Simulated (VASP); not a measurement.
# SiNi (Pmmn) in VASP: single point with PBE

Aim: the single point of SiNi with PBE.

Everything below comes from runs of VASP 6.6.1. Logs are shortened: lines on timing, memory, paths and dates and some standing lists are left out, and cuts for length are marked.

### Step 1. The cell of the first run

Symmetry: Pmmn, No. 59, orthorhombic system. Conventional cell: a = 2.999 Å, b = 3.264 Å, c = 4.696 Å, α = 90.00°, β = 90.00°, γ = 90.00°. Within 3.1 Å of Si (site symmetry mm2) lie 6 Ni at 2.34 to 2.38 Å and 6 Si at 2.66 to 3.00 Å. Ni (site symmetry mm2) has 6 Si at 2.34 to 2.38 Å and 6 Ni at 2.66 to 3.00 Å within 3.1 Å.

### Step 2. Single point, PBE (11.49 Å³/atom)

The input, INCAR:

```
SYSTEM = SiNi
PREC = Accurate
ENCUT = 520
EDIFF = 1E-6
ISMEAR = -1
SIGMA = 0.15
LREAL = .False.
LASPH = .True.
NELM = 80
ALGO = Normal
ISIF = 2
LWAVE = .False.
LCHARG = .False.
GGA = PE
NBANDS = 22
```

The input, KPOINTS:

```
regular mesh
0
Gamma
  14 12 10
  0 0 0
```

The input, POSCAR:

```
SiNi
1.0
    2.9985849682      0.0000000000      0.0000000000
    0.0000000000      3.2640945300      0.0000000000
    0.0000000000      0.0000000000      4.6959910245
Si Ni
2 2
Direct
    0.5000000000      0.5000000000      0.8436301320
    0.0000000000      0.0000000000      0.1563698680
    0.5000000000      0.5000000000      0.3427640236
    0.0000000000      0.0000000000      0.6572359764
```

Potentials or basis: VASP PAW PBE potentials, release 64 (Si, Ni).

Command:

```bash
> cat potpaw_PBE.64/Si/POTCAR potpaw_PBE.64/Ni/POTCAR > POTCAR
> mpirun -np 1 vasp_std > vasp.out
```

OUTCAR:

```text
SYSTEM = SiNi
   PREC = Accurate
   ENCUT = 520
   EDIFF = 1E-6
   ISMEAR = -1
   LREAL = .False.
   LASPH = .True.
   NELM = 80
   ISIF = 2
   GGA = PE

 ion  position               nearest neighbor table
   1  0.500  0.500  0.844-   3 2.34   3 2.35   4 2.38   4 2.38   4 2.38   4 2.38   2 2.66   2 2.66
                             2 2.66   2 2.66
   2  0.000  0.000  0.156-   4 2.34   4 2.35   3 2.38   3 2.38   3 2.38   3 2.38   1 2.66   1 2.66
                             1 2.66   1 2.66
   3  0.500  0.500  0.343-   1 2.34   1 2.35   2 2.38   2 2.38   2 2.38   2 2.38   4 2.66   4 2.66
                             4 2.66   4 2.66
   4  0.000  0.000  0.657-   2 2.34   2 2.35   1 2.38   1 2.38   1 2.38   1 2.38   3 2.66   3 2.66
                             3 2.66   3 2.66

  LATTYP: Found a simple orthorhombic cell.
 ALAT       =     2.9985849682
 B/A-ratio  =     1.0885449519
 C/A-ratio  =     1.5660690207

  Lattice vectors:

 A1 = (   2.9985849682,   0.0000000000,   0.0000000000)
 A2 = (   0.0000000000,   3.2640945300,   0.0000000000)
 A3 = (   0.0000000000,   0.0000000000,   4.6959910245)

Analysis of symmetry for initial positions (statically):
=====================================================================
 Subroutine PRICEL returns:
 Original cell was already a primitive cell.

 Routine SETGRP: Setting up the symmetry group for a
 simple orthorhombic supercell.

 Subroutine GETGRP returns: Found  8 space group operations
 (whereof  4 operations were pure point group operations)
 out of a pool of  8 trial point group operations.

The static configuration has the point symmetry C_2v.
 The point group associated with its full space group is D_2h.

Analysis of symmetry for dynamics (positions and initial velocities):
=====================================================================
 Subroutine PRICEL returns:
 Original cell was already a primitive cell.

 Routine SETGRP: Setting up the symmetry group for a
 simple orthorhombic supercell.

 Subroutine GETGRP returns: Found  8 space group operations
 (whereof  4 operations were pure point group operations)
 out of a pool of  8 trial point group operations.

The dynamic configuration has the point symmetry C_2v.
 The point group associated with its full space group is D_2h.

 Subroutine INISYM returns: Found  8 space group operations
 (whereof  4 operations are pure point group operations),
 and found     1 'primitive' translations

----------------------------------------------------------------------------------------

                                     Primitive cell

  volume of cell :      45.9628

  direct lattice vectors                    reciprocal lattice vectors
     2.998584968  0.000000000  0.000000000     0.333490633  0.000000000  0.000000000
     0.000000000  3.264094530  0.000000000     0.000000000  0.306363676  0.000000000
     0.000000000  0.000000000  4.695991024     0.000000000  0.000000000  0.212947596

  length of vectors
     2.998584968  3.264094530  4.695991024     0.333490633  0.306363676  0.212947596

  position of ions in fractional coordinates (direct lattice)
     0.500000000  0.500000000  0.843630132
     0.000000000  0.000000000  0.156369868
     0.500000000  0.500000000  0.342764024
     0.000000000  0.000000000  0.657235976

  ion indices of the primitive-cell ions
   primitive index   ion index
                 1           1
                 2           2
                 3           3
                 4           4

----------------------------------------------------------------------------------------

 KPOINTS: regular mesh

Automatic generation of k-mesh.
 Grid dimensions read from file:
 generate k-points for:   14   12   10

 Generating k-lattice:

  Cartesian coordinates                     Fractional coordinates (reciprocal lattice)
     0.023820760  0.000000000  0.000000000     0.071428571  0.000000000  0.000000000
     0.000000000  0.025530306  0.000000000     0.000000000  0.083333333  0.000000000
     0.000000000  0.000000000  0.021294760     0.000000000  0.000000000  0.100000000

  Length of vectors
     0.023820760  0.025530306  0.021294760

  Shift w.r.t. Gamma in fractional coordinates (k-lattice)
     0.000000000  0.000000000  0.000000000

 Subroutine IBZKPT returns following result:
 ===========================================

 Found    336 irreducible k-points:

 Following reciprocal coordinates:
            Coordinates               Weight
  0.000000  0.000000  0.000000      1.000000
  0.071429  0.000000  0.000000      2.000000
  0.142857  0.000000  0.000000      2.000000
  0.214286  0.000000  0.000000      2.000000
  0.285714  0.000000  0.000000      2.000000
  0.357143  0.000000  0.000000      2.000000
[... 16 lines left out ...]
  0.428571  0.166667  0.000000      4.000000
  0.500000  0.166667  0.000000      2.000000
 [... further k-points ...]
   k-points           NKPTS =    336   k-points in BZ     NKDIM =    336   number of bands    NBANDS=     22
   number of dos      NEDOS =    301   number of ions     NIONS =      4
   total plane-waves  NPLWV =  20736
   dimension x,y,z NGX =    24 NGY =   24 NGZ =   36
   dimension x,y,z NGXF=    48 NGYF=   48 NGZF=   72
   ions per type =               2   2
   NGX,Y,Z   is equivalent  to a cutoff of  13.31, 12.22, 12.74 a.u.
   NGXF,Y,Z  is equivalent  to a cutoff of  26.61, 24.45, 25.49 a.u.
 SYSTEM =  SiNi
   PREC   = accura    normal or accurate (medium, high low for compatibility)
   ISTART =      0    job   : 0-new  1-cont  2-samecut
   ICHARG =      2    charge: 1-file 2-atom 10-const
   ISPIN  =      1    spin polarized calculation?
   LNONCOLLINEAR =      F non collinear calculations
   LSORBIT =      F    spin-orbit coupling
   LASPH  =      T    aspherical Exc in radial PAW
   ENCUT  =  520.0 eV  38.22 Ry    6.18 a.u.   5.58  6.07  8.73*2*pi/ulx,y,z
   NELM   =     80;   NELMIN=  2; NELMDL= -5     # of ELM steps
   EDIFF  = 0.1E-05   stopping-criterion for ELM
   LREAL  =      F    real-space projection
[... 7 lines left out ...]
   TEBEG  =    0.0;   TEEND  =   0.0 temperature during run
   PSTRESS=    0.0 pullay stress
   NELECT =      28.0000    total number of electrons
   NUPDOWN=      -1.0000    fix difference up-down
   EMIN   =  10.00;   EMAX   =-10.00  energy-range for DOS
   EFERMI =   0.00;   METHOD = LEGACY
   ISMEAR =    -1;   SIGMA  =   0.15  broadening in eV -4-tet -1-fermi 0-gaus
   EFERMI_NEDOS =   21; number of points for ismear=-14 and -15
   IALGO  =     38    algorithm
   IMIX   =      4    mixing-type and parameters
     AMIX     =   0.40;   BMIX     =  1.00
     AMIX_MAG =   1.60;   BMIX_MAG =  1.00
  volume/ion in A,a.u.               =      11.49        77.54
  Fermi-wavevector in a.u.,A,eV,Ry     =   1.387795  2.622553 26.204489  1.925976
  Thomas-Fermi vector in A             =   2.511982
   LORBIT       =      0    0 simple, 1 ext, 2 COOP (PROOUT), +10 PAW based schemes
   GGA     = PE    functional components
   LHFCALC =     F    Hartree Fock is set to
   AEXX    =    0.0000 exact exchange contribution
   IVDW    =     0    specifies the selected vdW correction
   LEPSILON=     F    determine dielectric tensor
   LRPA    =     F    only Hartree local field effects (RPA)
 non-spin polarized calculation
  energy-cutoff  :      520.00
  volume of cell :       45.96
 maximum number of plane-waves:      1260
 NGX is ok and might be reduce to    24

 number of electron      28.0000008 magnetization

 Free energy of the ion-electron system (eV)
  ---------------------------------------------------
  ext. energy  EPLUGINS =         0.00000000
  ---------------------------------------------------
  free energy    TOTEN  =       -23.64462266 eV

  energy without entropy =      -23.55919795  energy(sigma->0) =      -23.60191030

 E-fermi :  11.4129     XC(G=0): -12.5196

 val. band max:       11.4086429217   @ k =   0.0000   0.1667   0.3000
 cond. band min:      11.4145338393   @ k =   0.3571   0.5000   0.5000
 fundamental gap:      0.0058909176
 Fermi energy:        11.4128676515

 k-point     1 :       0.0000    0.0000    0.0000
  band No.  band energies     occupation
      1      -2.5040      2.00000
      2       3.2898      2.00000
      3       4.9294      2.00000
      4       7.2728      2.00000
      5       7.8398      2.00000
      6       8.4547      2.00000
[... 14 lines left out ...]
     21      19.5802      0.00000
     22      20.5268      0.00000

 k-point     2 :       0.0714    0.0000    0.0000
  band No.  band energies     occupation
      1      -2.4212      2.00000
      2       3.3513      2.00000
      3       4.9958      2.00000
      4       7.2500      2.00000
      5       7.8703      2.00000
      6       8.4107      2.00000
[... 14 lines left out ...]
     21      19.6723      0.00000
     22      20.5722      0.00000

 k-point     3 :       0.1429    0.0000    0.0000
  band No.  band energies     occupation
      1      -2.1738      2.00000
      2       3.5274      2.00000
      3       5.1907      2.00000
      4       7.0759      2.00000
      5       7.9572      2.00000
      6       8.2689      2.00000
[... 14 lines left out ...]
     21      19.9476      0.00000
     22      20.6916      0.00000

 k-point     4 :       0.2143    0.0000    0.0000
  band No.  band energies     occupation
      1      -1.7639      2.00000
      2       3.7786      2.00000
      3       5.5003      2.00000
      4       6.4897      2.00000
      5       8.0630      2.00000
      6       8.0798      2.00000
[... 14 lines left out ...]
     21      20.8714      0.00000
     22      20.9533      0.00000

 k-point     5 :       0.2857    0.0000    0.0000
  band No.  band energies     occupation
      1      -1.1962      2.00000
      2       3.9317      2.00000
      3       5.6847      2.00000
      4       5.8939      2.00000
      5       7.8883      2.00000
      6       8.0581      2.00000
[... 14 lines left out ...]
     21      21.0083      0.00000
     22      21.0258      0.00000

 k-point     6 :       0.3571    0.0000    0.0000
  band No.  band energies     occupation
      1      -0.4771      2.00000
      2       3.4425      2.00000
      3       5.4758      2.00000
      4       6.3029      2.00000
      5       7.7617      2.00000
      6       7.9199      2.00000
[... 14 lines left out ...]
     21      19.8695      0.00000
     22      21.3477      0.00000

 k-point     7 :       0.4286    0.0000    0.0000
  band No.  band energies     occupation
      1       0.3828      2.00000
      2       2.4289      2.00000
      3       5.8624      2.00000
      4       6.5467      2.00000
      5       7.6755      2.00000
      6       7.6955      2.00000
[... 324 lines left out ...]
      6       7.8488      2.00000
[... 14 lines left out ...]
     21      18.2938      0.00000
     22      21.7619      0.00000

 k-point    21 :       0.2857    0.1667    0.0000
  band No.  band energies     occupation
      1      -0.8354      2.00000
      2       4.0548      2.00000
      3       5.8750      2.00000
      4       6.1419      2.00000
      5       7.3134      2.00000
      6       7.6250      2.00000
[... 14 lines left out ...]
     21      18.5414      0.00000
     22      22.3789      0.00000

 k-point    22 :       0.3571    0.1667    0.0000
  band No.  band energies     occupation
      1      -0.1269      2.00000
      2       3.6526      2.00000
      3       5.6153      2.00000
      4       6.5234      2.00000
      5       7.3272      2.00000
      6       7.3470      2.00000
[... 14 lines left out ...]
     21      19.0076      0.00000
     22      21.2963      0.00000

 k-point    23 :       0.4286    0.1667    0.0000
  band No.  band energies     occupation
      1       0.7181      2.00000
      2       2.7076      2.00000
      3       5.9450      2.00000
      4       6.8035      2.00000
      5       7.0050      2.00000
      6       7.2518      2.00000
[... 14 lines left out ...]
     21      19.5133      0.00000
     22      20.4995      0.00000

 k-point    24 :       0.5000    0.1667    0.0000
  band No.  band energies     occupation
      1       1.6787      2.00000
      2       1.6787      2.00000
      3       6.4390      2.00000
      4       6.4390      2.00000
      5       7.1111      2.00000
      6       7.1111      2.00000
[... 14 lines left out ...]
     21      20.0739      0.00000
     22      20.0739      0.00000

 [... further k-points ...]
[... 5 lines left out ...]
  --------------------------------------------------------------------------------------
  -------------------------------------------------------------------------------------
  Total        0.9931157      1.0050239      1.0708990      0.0000000      0.0000000      0.0000000
  in kB       34.6181691     35.0332654     37.3295490      0.0000000      0.0000000      0.0000000
  external PRESSURE =      35.6603278 kB  Pullay stress =       0.0000000 kB

 VOLUME and BASIS-vectors are now :
 -----------------------------------------------------------------------------
  energy-cutoff  :      520.00
  volume of cell :       45.96
      direct lattice vectors                 reciprocal lattice vectors
     2.998584968  0.000000000  0.000000000     0.333490633  0.000000000  0.000000000
     0.000000000  3.264094530  0.000000000     0.000000000  0.306363676  0.000000000
     0.000000000  0.000000000  4.695991024     0.000000000  0.000000000  0.212947596

 POSITION                                       TOTAL-FORCE (eV/Angst)
 -----------------------------------------------------------------------------------
      1.49929      1.63205      3.96168         0.000000      0.000000      0.003415
      0.00000      0.00000      0.73431         0.000000      0.000000     -0.003415
      1.49929      1.63205      1.60962         0.000000      0.000000      0.008872
      0.00000      0.00000      3.08637         0.000000      0.000000     -0.008872
 -----------------------------------------------------------------------------------
    total drift:                                0.000000      0.000000     -0.000000

  FREE ENERGIE OF THE ION-ELECTRON SYSTEM (eV)
  ---------------------------------------------------
  free  energy   TOTEN  =       -23.6446226591 eV

  energy  without entropy=      -23.5591979504  energy(sigma->0) =      -23.60191030
```

It took 96 s on 1 thread of Intel Xeon 6975P-C (Granite Rapids), shared host; peak memory 0.38 GiB.

What came out:

| Item | Value |
| --- | --- |
| Free energy | -23.6446 eV |
| Pressure | 3.6 GPa |
| Largest force | 0.009 eV/Å |
| Band gap on the k mesh | zero (bands 14 and 15 overlap by 2.36 eV) |

Forces in eV/Å, atoms in the order of the input:
```
Si   0.000  0.000  0.003
Si   0.000  0.000 -0.003
Ni   0.000  0.000  0.009
Ni   0.000  0.000 -0.009
```

Stress tensor (GPa, compression positive):
```
3.46 0.00 0.00
0.00 3.50 0.00
0.00 0.00 3.73
```

Levels at points of the mesh, in eV from the Fermi level:
```
           k point  band 11  band 12  band 13  band 14  band 15  band 16  band 17  band 18
(0.00, 0.00, 0.00)    -2.28    -1.94    -1.92    -1.06     0.94     3.00     5.25     5.39
(0.50, 0.00, 0.00)    -2.48    -2.48    -1.59    -1.59     1.75     1.75     3.57     3.57
(0.00, 0.50, 0.00)    -2.20    -2.20    -2.05    -2.05     1.28     1.28     4.75     4.75
(0.50, 0.50, 0.00)    -1.97    -1.97    -1.58    -1.58     1.59     1.59     2.02     2.02
(0.00, 0.00, 0.50)    -2.64    -1.99     1.27     1.96     2.17     2.64     2.65     3.65
(0.50, 0.00, 0.50)    -2.13    -2.13    -1.41    -1.41     3.80     3.80     5.41     5.41
(0.00, 0.50, 0.50)    -1.97    -1.97    -1.91    -1.91     5.15     5.15     5.33     5.33
(0.50, 0.50, 0.50)    -1.98    -1.98    -1.52    -1.52    -0.35    -0.35     1.05     1.05
```

Caveat: the cell stands under pressure. Spin polarisation is off, so any magnetic state and its effect on volume and gap are missing.
